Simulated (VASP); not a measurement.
# Mn2RuSe4 in VASP: further runs, part 2 of 2

VASP 6.6.1. The steps go on from the part before.

**3. Single point, PBE, collinear spin, ferromagnetic start**

This run uses another cell than the first one, of 19.38 Å³/atom.

Contents of INCAR:

```
ALGO     = Normal         # electronic algorithm
EDIFF    = 1E-6           # SCF threshold, eV
ENCUT    = 520            # plane-wave cutoff, eV
GGA      = PE             # functional
ISIF     = 2              # what is computed and relaxed
ISMEAR   = 0              # smearing method
ISPIN    = 2              # spin polarisation
LASPH    = T              # aspherical terms in the spheres
LCHARG   = F              # write CHGCAR
LMAXMIX  = 4              # l up to which the mixer works
LORBIT   = 11             # projections on sites
LREAL    = F              # projectors in reciprocal space
LWAVE    = F              # write WAVECAR
MAGMOM   = 4 4 1 0 0 0 0  # initial moments
NBANDS   = 45             # bands
NELM     = 150            # most SCF steps
PREC     = Accurate       # precision mode
SIGMA    = 0.15           # smearing width, eV
```

Contents of KPOINTS:

```
k-points
0
Gamma
  2 2 3
```

Contents of POSCAR:

```
Mn2RuSe4
1.0
    5.8103292480      0.0000000025      0.0000000000
   -2.9051646261      5.0318927318      0.0000000000
    0.0000000000      0.0000000000      4.6408914499
Mn Ru Se
2 1 4
Direct
    0.3333333333      0.6666666667      0.0000000000
    0.6666666667      0.3333333333      0.0000000000
    0.0000000000      0.0000000000      0.0000000000
    0.5006656424      0.0000000000      0.5000000000
    0.0000000000      0.5006656424      0.5000000000
    0.4993343576      0.4993343576      0.5000000000
    0.0000000000      0.0000000000      0.5000000000
```

Potentials or basis: VASP PAW PBE potentials, release 64 (Mn_pv, Ru_pv, Se).

Run with:

```sh
cat potpaw_PBE.64/Mn_pv/POTCAR potpaw_PBE.64/Ru_pv/POTCAR potpaw_PBE.64/Se/POTCAR > POTCAR
mpirun -np 1 vasp_std > vasp.out
```

OUTCAR:

```text
EDIFF = 1E-6
   ENCUT = 520
   GGA = PE
   ISIF = 2
   ISMEAR = 0
   ISPIN = 2
   LASPH = T
   LORBIT = 11
   LREAL = F
   NELM = 150
   PREC = Accurate

 ion  position               nearest neighbor table
   1  0.333  0.667  0.000-   4 2.86   4 2.86   5 2.86   5 2.86   6 2.86   6 2.86
   2  0.667  0.333  0.000-   4 2.86   4 2.86   5 2.86   5 2.86   6 2.86   6 2.86
   3  0.000  0.000  0.000-   7 2.32   7 2.32
   4  0.501  0.000  0.500-   2 2.86   2 2.86   1 2.86   1 2.86
   5  0.000  0.501  0.500-   1 2.86   1 2.86   2 2.86   2 2.86
   6  0.499  0.499  0.500-   1 2.86   1 2.86   2 2.86   2 2.86
   7  0.000  0.000  0.500-   3 2.32   3 2.32

[... 599 lines left out ...]
      2.90516      1.67730      0.00000        -0.000000     -0.000000     -0.000000
      0.00000      0.00000      0.00000        -0.000000     -0.000000     -0.000000
      2.90903      0.00000      2.32045        -0.010943     -0.000000      0.000000
     -1.45452      2.51930      2.32045         0.005472     -0.009477     -0.000000
      1.45065      2.51260      2.32045         0.005472      0.009477      0.000000
      0.00000      0.00000      2.32045        -0.000000     -0.000000     -0.000000
 -----------------------------------------------------------------------------------
    total drift:                               -0.000000     -0.000000     -0.000000

  FREE ENERGIE OF THE ION-ELECTRON SYSTEM (eV)
  ---------------------------------------------------
  free  energy   TOTEN  =       -37.4708137057 eV

  energy  without entropy=      -37.4079484055  energy(sigma->0) =      -37.43938106

 total charge

# of ion       s       p       d       tot
------------------------------------------
    1        0.229   6.116   4.940  11.285
    2        0.229   6.116   4.940  11.285
    3        0.272   6.134   6.172  12.578
    4        1.527   2.139   0.062   3.728
    5        1.527   2.139   0.062   3.728
    6        1.527   2.139   0.062   3.728
    7        1.507   2.210   0.114   3.831
--------------------------------------------------
tot          6.818  26.995  16.352  50.165

 magnetization (x)

# of ion       s       p       d       tot
------------------------------------------
    1        0.047   0.028   4.066   4.141
    2        0.047   0.028   4.066   4.141
    3       -0.043  -0.002   0.036  -0.009
    4        0.013   0.007   0.005   0.025
    5        0.013   0.007   0.005   0.025
    6        0.013   0.007   0.005   0.025
    7        0.002  -0.016   0.002  -0.013
--------------------------------------------------
tot          0.091   0.058   8.186   8.334
```

stdout:

```text
POSCAR found type information on POSCAR MnRuSe
 POSCAR found :  3 types and       7 ions
 scaLAPACK will be used
 LDA part: xc-table for (Slater+PW92), standard interpolation
 POSCAR, INCAR and KPOINTS ok, starting setup
 FFT: planning ... GRIDC
 FFT: planning ... GRID_SOFT
 FFT: planning ... GRID
 WAVECAR not read
 entering main loop
```

It took 52 s on 1 thread of Intel Xeon 6975P-C (Granite Rapids), shared host; peak memory 0.35 GiB.

Results:

| Item | Value |
| --- | --- |
| Free energy | -37.4708 eV |
| Pressure | 0.0 GPa |
| Largest force | 0.011 eV/Å |
| Net moment | 8.83 μB per cell |
| Site moments | Mn +4.14; Ru -0.01; Se +0.03, -0.01 (each value once) μB |
| Valence electrons inside the program's atomic spheres | Mn 11.29; Ru 12.58; Se 3.73, 3.83 (each value once) |

Forces in eV/Å, atoms in the order of the input:
```
Mn   0.000  0.000  0.000
Mn   0.000  0.000  0.000
Ru   0.000  0.000  0.000
Se  -0.011  0.000  0.000
Se   0.005 -0.009  0.000
Se   0.005  0.009  0.000
Se   0.000  0.000  0.000
```

Stress tensor (GPa, compression positive):
```
 0.26  0.00  0.00
 0.00  0.26  0.00
 0.00  0.00 -0.37
```

Caveat: the k points lie up to 0.62 Å⁻¹ apart; semilocal functionals often make such compounds metallic where correlation or magnetic order opens a gap, which also shifts bond lengths; the run started ferromagnetic, and an antiferromagnetic order may lie lower in energy. With open d or f shells a metallic result of PBE can be an artefact of self-interaction; +U or a hybrid may open a gap.

**4. Single point, PBE, collinear spin, ferromagnetic start**

This run uses another cell than the first one, of 21.14 Å³/atom.

Contents of INCAR:

```
ALGO = Normal
EDIFF = 1E-6
ENCUT = 520
GGA = PE
ISIF = 2
ISMEAR = 0
ISPIN = 2
LASPH = T
LCHARG = F
LMAXMIX = 4
LORBIT = 11
LREAL = F
LWAVE = F
MAGMOM = 4 4 1 0 0 0 0
NBANDS = 45
NELM = 150
PREC = Accurate
SIGMA = 0.15
```

Contents of KPOINTS:

```
k-points
0
Gamma
  3 3 2
```

Contents of POSCAR:

```
Mn2RuSe4
1.0
    4.6967961323     -0.0000000028      0.0000000000
   -2.3483980637      4.0675447684      0.0000000000
    0.0000000000      0.0000000000      7.7472587642
Mn Ru Se
2 1 4
Direct
    0.3333333333      0.6666666667      0.5000000000
    0.6666666667      0.3333333333      0.5000000000
    0.0000000000      0.0000000000      0.0000000000
    0.3333333333      0.6666666667      0.1925867802
    0.6666666667      0.3333333333      0.1925867802
    0.6666666667      0.3333333333      0.8074132198
    0.3333333333      0.6666666667      0.8074132198
```

Run with:

```sh
cat potpaw_PBE.64/Mn_pv/POTCAR potpaw_PBE.64/Ru_pv/POTCAR potpaw_PBE.64/Se/POTCAR > POTCAR
mpirun -np 1 vasp_std > vasp.out
```

Wall time 68 s (1 thread of Intel Xeon 6975P-C (Granite Rapids), shared host); peak memory 0.34 GiB.

It converged, with:

```yaml
Free_energy: -35.5628 eV
Pressure: 0.0 GPa
Largest_force: 0.005 eV/Å
Net_moment: 7.74 μB per cell
Site_moments: Mn +3.21; Ru +1.10; Se -0.04 μB
Valence_electrons_inside_the_program's_atomic_spheres: Mn 11.58; Ru 12.26; Se 3.75
```

Forces on the atoms (eV/Å):
```
Mn   0.000  0.000  0.000
Mn   0.000  0.000  0.000
Ru   0.000  0.000  0.000
Se   0.000  0.000  0.005
Se   0.000  0.000  0.005
Se   0.000  0.000 -0.005
Se   0.000  0.000 -0.005
```

Levels at points of the mesh, in eV from the Fermi level:
Spin up:
```tsv
k point	band 34	band 35	band 36	band 37	band 38	band 39
(0.00, 0.00, 0.00)	-1.15	-0.84	-0.84	0.24	0.67	0.81
(0.00, 0.00, 0.50)	-0.81	-0.81	-0.54	-0.54	1.32	1.32
```
Spin down:
```tsv
k point	band 26	band 27	band 28	band 29	band 30	band 31
(0.00, 0.00, 0.00)	-0.62	-0.46	-0.46	0.34	0.62	0.62
(0.00, 0.00, 0.50)	-1.56	-0.65	-0.65	-0.46	0.48	0.48
```

Caveat: the k points lie up to 0.51 Å⁻¹ apart; semilocal functionals often make such compounds metallic where correlation or magnetic order opens a gap, which also shifts bond lengths; the run started ferromagnetic, and an antiferromagnetic order may lie lower in energy. With open d or f shells a metallic result of PBE can be an artefact of self-interaction; +U or a hybrid may open a gap.

**5. Single point, PBE, collinear spin, ferromagnetic start**

This run uses another cell than the first one, of 21.43 Å³/atom.

Contents of INCAR:

```
PREC = Accurate ; ENCUT = 520
EDIFF = 1E-7 ; ISMEAR = 0
SIGMA = 0.15 ; LREAL = False
LASPH = True ; NELM = 150
ALGO = Normal ; ISIF = 2
LWAVE = False ; LCHARG = True
ISPIN = 2 ; MAGMOM = 4 4 1 0 0 0 0
LORBIT = 11 ; LMAXMIX = 4
GGA = PE ; LELF = True
LVHAR = True ; NBANDS = 45
```

Contents of KPOINTS:

```
regular mesh
0
Gamma
  3 3 2
```

Contents of POSCAR:

```
Mn2RuSe4
1.0
    4.7099107133      0.0000000000      0.0000000000
   -2.3549553566      4.0789023272      0.0000000000
    0.0000000000      0.0000000000      7.8075458169
Mn Ru Se
2 1 4
Direct
    0.0000000000      0.0000000000      0.8223408248
    0.0000000000      0.0000000000      0.1776591752
    0.0000000000      0.0000000000      0.5000000000
    0.3333333333      0.6666666667      0.7064310965
    0.3333333333      0.6666666667      0.2935689035
    0.6666666667      0.3333333333      0.2935689035
    0.6666666667      0.3333333333      0.7064310965
```

Run with:

```sh
cat potpaw_PBE.64/Mn_pv/POTCAR potpaw_PBE.64/Ru_pv/POTCAR potpaw_PBE.64/Se/POTCAR > POTCAR
mpirun -np 1 vasp_std > vasp.out
```

It took 70 s on 1 thread of Intel Xeon 6975P-C (Granite Rapids), shared host; peak memory 0.35 GiB.

The run converged. Its results:

- Free energy: -36.0032 eV
- Pressure: 0.1 GPa
- Largest force: 0.032 eV/Å
- Net moment: 9.74 μB per cell
- Site moments: Mn +3.92; Ru +1.33; Se -0.06 μB
- Valence electrons inside the program's atomic spheres: Mn 11.42; Ru 12.38; Se 3.72

Forces in eV/Å, atoms in the order of the input:
```
Mn   0.000  0.000  0.019
Mn   0.000  0.000 -0.019
Ru   0.000  0.000  0.000
Se   0.000  0.000  0.032
Se   0.000  0.000 -0.032
Se   0.000  0.000 -0.032
Se   0.000  0.000  0.032
```

Stress tensor (GPa, compression positive):
```
0.01 0.00 0.00
0.00 0.01 0.00
0.00 0.00 0.42
```

Levels at points of the mesh, in eV from the Fermi level:
Spin up:
```tsv
k point	band 34	band 35	band 36	band 37	band 38	band 39	band 40	band 41
(0.00, 0.00, 0.00)	-1.29	-1.18	-0.87	-0.87	-0.31	0.65	0.65	0.90
(0.00, 0.00, 0.50)	-0.86	-0.84	-0.84	-0.34	0.45	0.45	0.57	1.03
```
Spin down:
```
           k point  band 24  band 25  band 26  band 27  band 28  band 29  band 30  band 31
(0.00, 0.00, 0.00)    -2.22    -1.50    -0.46    -0.46    -0.12     0.78     1.14     1.14
(0.00, 0.00, 0.50)    -2.20    -1.30    -0.63    -0.41    -0.41     0.46     0.98     0.98
```

Caveat: the k points lie up to 0.51 Å⁻¹ apart; semilocal functionals often make such compounds metallic where correlation or magnetic order opens a gap, which also shifts bond lengths; the run started ferromagnetic, and an antiferromagnetic order may lie lower in energy. With open d or f shells a metallic result of PBE can be an artefact of self-interaction; +U or a hybrid may open a gap.

**6. Summary**

```csv
cell,k mesh,gap on the mesh (eV),pressure (GPa),moment (μB),largest force (eV/Å)
"a = 8.075, b = 8.075, c = 4.547 Å, angles 90.0, 90.0, 120.0°, 7 atoms, atomic positions A",2 × 2 × 3,none,-0.3,9.99,0.04
"a = 5.810, b = 5.810, c = 4.641 Å, angles 90.0, 90.0, 120.0°, 7 atoms, atomic positions B",2 × 2 × 3,none,0.0,8.83,0.01
"a = 4.697, b = 4.697, c = 7.747 Å, angles 90.0, 90.0, 120.0°, 7 atoms, atomic positions C",3 × 3 × 2,none,0.0,7.74,0.01
"a = 4.710, b = 4.710, c = 7.808 Å, angles 90.0, 90.0, 120.0°, 7 atoms, atomic positions D",3 × 3 × 2,none,0.1,9.74,0.03
```

Alike in all rows: task single point; level PBE; potentials or basis VASP PAW PBE potentials, release 64 (Mn_pv, Ru_pv, Se); spin collinear, ferromagnetic start; cutoff (eV) 520; smearing gaussian 0.15 eV.

Caveats: all runs use coarse meshes; semilocal functionals often make such compounds metallic where correlation or magnetic order opens a gap, which also shifts bond lengths; the run started ferromagnetic, and an antiferromagnetic order may lie lower in energy.

Total energies depend on the potentials used, so only differences within one code and one set of settings carry meaning.
